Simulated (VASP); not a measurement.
Set up this calculation in VASP 6.6.1, as the native input.

```yaml
Task: single point
Functional: PBE
Potentials_or_basis: VASP PAW PBE potentials, release 64 (Mo_sv, S, Zn)
Cutoff: 400 eV
k_mesh: 1 × 1 × 1
Occupations: fermi-dirac, width 0.01 eV
Spin: no spin polarisation
Dipole_correction: no
Further_INCAR_settings: LREAL = Auto; ALGO = Normal; EDIFF = 1e-06; NBANDS = 871
```

The structure of ZnMo59S119 (a cell with a defect) lies in POSCAR:

```
ZnMo59S119
1.0
   15.6116446600      0.0000001400      0.0000000000
   -0.0000001500     16.2240970400      0.0000000000
    0.0000000000      0.0000000000     12.0827026900
Mo S Zn
59 119 1
Direct
   -0.0008781244      0.2225323228      0.2504511679
    0.0996554842      0.0558634471      0.2504423950
   -0.0006926229      0.1114759111      0.7504041300
    0.0992357356      0.2781155694      0.7504042128
    0.0015006160      0.5563927519      0.2504514162
    0.0981767195      0.3890660276      0.2504475263
   -0.0008197684      0.4448137842      0.7504096751
    0.0994241238      0.6112854208      0.7504031368
    0.0009925369      0.8899207743      0.2504370982
    0.1006719114      0.7228069431      0.2504274977
   -0.0006180568      0.7780390470      0.7504024747
    0.0994088179      0.9447215428      0.7504007367
    0.1983356079      0.2220687514      0.2504471953
    0.2986301001      0.0552853546      0.2504408225
    0.1992505008      0.1113886935      0.7504000746
    0.2991641908      0.2780880161      0.7503994953
    0.1978910711      0.5567857459      0.2503930683
    0.2976889469      0.3875778691      0.2504001859
    0.1993360811      0.4447252722      0.7503994953
    0.2995831121      0.6113589517      0.7504033024
    0.1999982834      0.8894735982      0.2504243527
    0.3020316700      0.7213440556      0.2503531766
    0.1994486926      0.7779662524      0.7504005712
    0.2993792931      0.9445746608      0.7503984193
    0.3980469815      0.2200259241      0.2504385879
    0.4987530896      0.0554410472      0.2504376775
    0.3991646077      0.1114478630      0.7503982538
    0.4991987207      0.2781587733      0.7504012333
    0.3918017746      0.5492805500      0.2501138261
    0.4947541547      0.3837960236      0.2504059793
    0.3993682410      0.4447292152      0.7504038817
    0.4996021407      0.6113230157      0.7504141443
    0.3973263079      0.8903998730      0.2503844610
    0.5015865580      0.7321162405      0.2500976046
    0.3995164028      0.7778573386      0.7504030541
    0.4993266444      0.9447544533      0.7503961847
    0.5988473499      0.2195952050      0.2504422295
    0.6998761019      0.0555434241      0.2504430571
    0.5991906183      0.1116378256      0.7504025575
    0.6991932804      0.2783481195      0.7504135650
    0.6980379899      0.3808409113      0.2504600235
    0.5991562882      0.4447840702      0.7504144754
    0.6993200479      0.6116329234      0.7504139788
    0.6000711224      0.8904919565      0.2503898406
    0.7022998760      0.7288555950      0.2504005997
    0.5994318549      0.7781056711      0.7504043783
    0.6992938527      0.9449801653      0.7504005712
    0.8002885862      0.2206073398      0.2504536508
    0.9005807085      0.0557746216      0.2504456228
    0.7993190524      0.1117233140      0.7504056197
    0.8991253226      0.2782575735      0.7504114131
    0.8063719972      0.5611098642      0.2504622581
    0.8986559945      0.3894831779      0.2504544784
    0.7990158845      0.4449916609      0.7504195239
    0.8992221126      0.6114454844      0.7504107510
    0.8019451766      0.8909353693      0.2504334566
    0.9024564302      0.7244230508      0.2504371810
    0.7993572995      0.7782317165      0.7504013988
    0.8993149952      0.9449326416      0.7504012333
   -0.0008065112      0.2226107864      0.6203559081
    0.0992996601      0.0558395320      0.6202599859
   -0.0000606588      0.1116694504      0.3807709350
    0.0986026825      0.2781005300      0.3807341882
   -0.0008009385      0.2226075813      0.8804578142
    0.0993027988      0.0558393471      0.8805424807
   -0.0000653988      0.1116756757      0.1201218831
    0.0985965332      0.2780988658      0.1201660785
   -0.0007149097      0.5559042810      0.6202960705
    0.0993043393      0.3892738666      0.6203151060
   -0.0013469390      0.4447574483      0.3807883152
    0.1001306477      0.6121438969      0.3815024766
   -0.0007079918      0.5559044659      0.8805181484
    0.0993101683      0.3892717709      0.8804932367
   -0.0013554583      0.4447556608      0.1201181588
    0.1000928554      0.6121408151      0.1193679127
   -0.0006642392      0.8892383326      0.6203965447
    0.0994412916      0.7224342259      0.6203252031
    0.0018250554      0.7793639898      0.3811761423
    0.1003642586      0.9450009420      0.3809749456
   -0.0006616770      0.8892406748      0.8804052597
    0.0994427008      0.7224348423      0.8804790843
    0.0018141021      0.7793650376      0.1196967299
    0.1003536896      0.9450107422      0.1198956092
    0.1992101474      0.2225210416      0.6202667725
    0.2992463069      0.0557539169      0.6203016984
    0.1990281668      0.1113406168      0.3807877358
    0.2979861599      0.2768969482      0.3807121733
    0.1992121331      0.2225186378      0.8805348665
    0.2992464990      0.0557546565      0.8804944782
    0.1990234267      0.1113457943      0.1201007785
    0.2979742457      0.2768679173      0.1201605334
    0.1995291432      0.5558369720      0.6202426884
    0.2992662311      0.3892076670      0.6201944376
    0.1979051621      0.4446109977      0.3798525974
    0.2998742409      0.6098598235      0.3814876620
    0.1995267091      0.5558318561      0.8805581229
    0.2992597616      0.3892024279      0.8806042218
    0.1978695476      0.4445880072      0.1209985082
    0.2997158335      0.6099127078      0.1191235137
    0.1994155774      0.8890640839      0.6202471576
    0.2995541604      0.7224004473      0.6201674569
    0.2015086293      0.7776697798      0.3796267373
    0.2986641218      0.9451168789      0.3816312557
    0.1994167303      0.8890668576      0.8805518329
    0.2995525590      0.7224020498      0.8806294645
    0.2014623177      0.7776915375      0.1211845592
    0.2986433680      0.9451478206      0.1192225810
    0.3991094577      0.2225476053      0.6202942497
    0.4992060848      0.0558832290      0.6203311620
    0.3985051000      0.1100954303      0.3810668125
    0.4975664134      0.2740317639      0.3809585585
    0.3991070876      0.2225436605      0.8805030028
    0.4992045475      0.0558811333      0.8804657594
    0.3985030503      0.1101014707      0.1198154119
    0.4975702567      0.2740103760      0.1198966024
    0.3996972272      0.5558816569      0.6200187319
    0.4991975687      0.3892260947      0.6200900736
    0.3978781994      0.4424007035      0.3818741649
    0.3996931277      0.5558766643      0.8807935007
    0.4991910352      0.3892154315      0.8807108205
    0.3978477734      0.4422413110      0.1187789716
    0.5239116869      0.5977999209      0.2501572767
    0.3994146209      0.8889998567      0.6202462472
    0.4995320018      0.7222717481      0.6199917512
    0.4009999749      0.7788867333      0.3813981953
    0.4986807804      0.9450315104      0.3800011568
    0.3994162223      0.8890081777      0.8805486051
    0.4995337953      0.7222776652      0.8808205642
    0.4008611042      0.7789904679      0.1191960141
    0.4986818052      0.9450731152      0.1208273544
    0.5992742108      0.2227859527      0.6202206735
    0.6992894885      0.0561027156      0.6203558254
    0.5990933191      0.1095930893      0.3810918896
    0.6997225007      0.2730384250      0.3816099029
    0.5992687662      0.2227799740      0.8805896556
    0.6992905774      0.0561006200      0.8804499517
    0.5990970343      0.1095991297      0.1197955488
    0.6997266002      0.2730461912      0.1192969849
    0.5993065617      0.5559598721      0.6197850921
    0.6990973274      0.3893122610      0.6200001103
    0.5964272354      0.4348510058      0.3829000116
    0.7070214147      0.6186310324      0.3829630769
    0.5993076506      0.5559596872      0.8810522176
    0.6990993131      0.3893069603      0.8808350477
    0.5964671415      0.4348569846      0.1180050554
    0.7070295496      0.6185860992      0.1179477834
    0.5993225786      0.8892893010      0.6202324258
    0.6993618767      0.7227132501      0.6201173026
    0.6008584823      0.7798862325      0.3819826672
    0.7002617200      0.9453081342      0.3805577376
    0.5993224505      0.8892983616      0.8805654060
    0.6993694993      0.7227232969      0.8806842536
    0.6009910757      0.7799970553      0.1186464682
    0.7002845876      0.9453359940      0.1203008993
    0.7991881897      0.2227955663      0.6202054451
    0.8992991010      0.0560503227      0.6202748005
    0.8002882008      0.1102543879      0.3807701901
    0.8992437599      0.2782584980      0.3806385142
    0.7991930578      0.2227887863      0.8806142362
    0.8993030724      0.0560479188      0.8805313904
    0.8002888414      0.1102632019      0.1201269316
    0.8992399166      0.2782606553      0.1202682907
    0.7992455859      0.5561092778      0.6200286635
    0.8989416147      0.3894656731      0.6202812560
    0.7976517746      0.4456497561      0.3778667834
    0.9042267743      0.6137085379      0.3815689352
    0.7992529522      0.5561121131      0.8808032667
    0.8989498137      0.3894618516      0.8805495983
    0.7976511981      0.4456502492      0.1230445736
    0.9042137712      0.6136974433      0.1193358835
    0.7992705705      0.8894634846      0.6203227202
    0.8993018618      0.7225174286      0.6202398745
    0.8026923101      0.7812120981      0.3810905654
    0.9013231756      0.9454846600      0.3811453545
    0.7992737092      0.8894668130      0.8804770152
    0.8993057051      0.7225236539      0.8805682200
    0.8027133842      0.7812191863      0.1197564847
    0.9013216383      0.9454925495      0.1197343042
    0.6431569062      0.5317526694      0.2504589476
```

One way to write it, as run:

INCAR

```
SYSTEM = ZnMo59S119
PREC     = Accurate       ! precision mode
ENCUT    = 400            ! plane-wave cutoff, eV
EDIFF    = 1E-6           ! SCF threshold, eV
ISMEAR   = -1             ! smearing method
SIGMA    = 0.01           ! smearing width, eV
LREAL    = Auto         
LASPH    = .True.         ! aspherical terms in the spheres
NELM     = 120            ! most SCF steps
ALGO     = Normal         ! electronic algorithm
ISIF     = 2              ! what is computed and relaxed
LWAVE    = .False.        ! write WAVECAR
LCHARG   = .False.        ! write CHGCAR
GGA      = PE             ! functional
NBANDS   = 871            ! bands
GGA_COMPAT= .False.      
LUSENCCL = .False.
```

KPOINTS

```
regular mesh
0
Gamma
  1 1 1
  0 0 0
```

Potentials or basis: VASP PAW PBE potentials, release 64 (Mo_sv, S, Zn).

Launch:

```console
$ cat potpaw_PBE.64/Mo_sv/POTCAR potpaw_PBE.64/S/POTCAR potpaw_PBE.64/Zn/POTCAR > POTCAR
$ mpirun -np 1 vasp_gam > vasp.out
```

It gave:

```json
{
  "Pressure": "6.6 GPa",
  "Largest force": "0.065 eV/Å"
}
```

Caveat: the k points lie up to 0.52 Å⁻¹ apart.

It took 8.7 min on 1 × NVIDIA H100 80GB with 1 thread of AMD EPYC 7R13 Processor (Zen 3) (shared host), peak memory 2.5 GiB.
